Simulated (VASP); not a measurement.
Input of a VASP 6.6.1 run:

The input INCAR:

```
PREC     = Accurate       # precision mode
ENCUT    = 520            # plane-wave cutoff, eV
EDIFF    = 1E-6           # SCF threshold, eV
ISMEAR   = -1             # smearing method
SIGMA    = 0.11           # smearing width, eV
LREAL    = Auto         
LASPH    = T              # aspherical terms in the spheres
NELM     = 100            # most SCF steps
ALGO     = Normal         # electronic algorithm
ISIF     = 2              # what is computed and relaxed
LWAVE    = F              # write WAVECAR
LCHARG   = T              # write CHGCAR
GGA      = PE             # functional
LELF     = T              # ELF
LVHAR    = T            
NBANDS   = 38             # bands
```

The input KPOINTS:

```
Automatic mesh
0
Gamma
  3 3 3
```

The input POSCAR:

```
Li
1.0
    6.9800000000      0.0000000000      0.0000000000
    0.0000000000      6.9800000000      0.0000000000
    0.0000000000      0.0000000000      6.9800000000
Li
16
Direct
    0.0528366762     -0.0916045845      0.0035386819
    0.5117621777     -0.0840114613     -0.0296848138
   -0.0219054441      0.5401575931     -0.0047851003
   -0.0240401146     -0.0067765043      0.6098280802
    0.1790257880      0.1642406877      0.2443266476
    0.4922922636      0.4127936963      0.0664326648
    0.4173209169     -0.0452148997      0.5902865330
    0.7153008596      0.1755300860      0.2985386819
    0.0454871060      0.5352578797      0.5029083095
    0.3078223496      0.7213467049      0.2409025788
    0.2062034384      0.2321489971      0.7975931232
    0.5416045845      0.4172492837      0.4901862464
    0.6849713467      0.7147564470      0.2891547278
    0.8093696275      0.2474498567      0.7259885387
    0.3505300860      0.6347421203      0.7900716332
    0.7584957020      0.7567478510      0.7184383954
```

Potentials or basis: VASP PAW PBE potentials, release 64 (Li_sv).

Command:

```bash
$ cat potpaw_PBE.64/Li_sv/POTCAR > POTCAR
$ mpirun -np 1 vasp_std > vasp.out
```

(1) Estimate the largest force.

(2) What does it give for the band gap on the k mesh?

## Answers

(1) 1.206 eV/Å.

(2) zero (bands 24 and 25 overlap by 0.36 eV).

Caveat: the atoms stand as in a frame of molecular dynamics; forces of over 1 eV/Å act on the atoms, so gaps and moduli don't describe the material at rest.

The PBE single point behind this (16 atoms in its input) took 2.2 min (wall time) on one MPI rank of AMD EPYC 9R45 (Zen 5). The host was shared, so the time is rough.
